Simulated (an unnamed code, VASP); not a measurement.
# One calculation of Hf4Si, two programs

Contents of INCAR:

```
SYSTEM = Hf4Si
  PREC = Accurate
  ENCUT = 600
  EDIFF = 1E-6
  ISMEAR = 0
  SIGMA = 0.2
  LREAL = .FALSE.
  LASPH = .TRUE.
  NELM = 60
  ALGO = Fast
  ISIF = 3
  LWAVE = .FALSE.
  LCHARG = .FALSE.
  GGA = PE
  IBRION = 2
  NSW = 36
  EDIFFG = -0.08
```

The input KPOINTS:

```
Automatic mesh
0
G
  5 5 5
  0 0 0
```

The input POSCAR:

```
Hf4Si
1.0
   -3.3950000000      3.3950000000      2.1150000000
    3.3950000000     -3.3950000000      2.1150000000
    3.3950000000      3.3950000000     -2.1150000000
Hf Si
4 1
Direct
    0.2000000000      0.4000000000      0.6000000000
    0.4000000000      0.8000000000      0.2000000000
    0.6000000000      0.2000000000      0.8000000000
    0.8000000000      0.6000000000      0.4000000000
    0.0000000000      0.0000000000      0.0000000000
```

Input for the unnamed code:

```yaml
crystal:
  lattice:
    - [-3.395, 3.395, 2.115]
    - [3.395, -3.395, 2.115]
    - [3.395, 3.395, -2.115]
  atoms:
    - { symbol: Hf, position: [0.2, 0.4, 0.6] }
    - { symbol: Hf, position: [0.4, 0.8, 0.2] }
    - { symbol: Hf, position: [0.6, 0.2, 0.8] }
    - { symbol: Hf, position: [0.8, 0.6, 0.4] }
    - { symbol: Si, position: [0.0, 0.0, 0.0] }
basis:
  ecutwfc: 420
kpoints:
  mp_grid: { grid: [5, 5, 5] }
hamiltonian:
  xc: pbe
scf:
  occupations: { method: gaussian, width: 0.2 }
  lower_state_search: "off"
output:
  forces: true
  stress: true
  eigenvalues: true
relax:
  adjacent_minimum: "off"
  f_tol: 0.08
  max_steps: 16
  cell: { stress_tol: 0.8 }
```

Alike in both runs: task relaxation of cell and atoms; functional PBE; k mesh 5 × 5 × 5; occupations gaussian, width 0.2 eV; no spin polarisation.

|  | VASP | unnamed code |
| --- | --- | --- |
| version | VASP 6.6.1 | unnamed code |
| potentials or method | VASP PAW PBE potentials, release 64 (Hf_pv, Si) | scalar-relativistic, plane waves, PAW |
| plane-wave cutoff (eV) | 600 | 420 |
| valence electrons in the cell | 44 | 108 |

```tsv
	VASP	unnamed code	unnamed code less VASP
gap on the k mesh at the Fermi level, each at its own relaxed structure (eV)	none	none	-
relaxed volume (Å³/atom)	20.27	20.39	+0.118
relaxed length of the cell vector where the two differ most in proportion (Å)	5.357	5.359	+0.0018
```

A gap of «none» marks a metal or a gap that the smearing closes. VASP's potentials hold 44 valence electrons a cell and the unnamed code's 108, so a difference there can come from the potentials and not from the codes.

Spin-orbit coupling is off throughout.

How long it took:

|  | unnamed code | VASP |
| --- | --- | --- |
| wall time | 12 s | not given |
| run on | 1 thread | 1 core |
| processor | AMD EPYC 9R45 (Zen 5) | Intel Xeon 8259CL |
| launch command | `dft run input.yaml --threads 1 --pin off --max-ram 2560MiB --backend cpu --events-out ev --progress --plain --runs-dir out` | `mpirun -np 1 vasp_std > vasp.out` |

Each run was timed once on a shared host, so it is rough. The unnamed code's time covers its whole relaxation, of 5 steps. The unnamed code was a development build. These times show the scale of the cost.
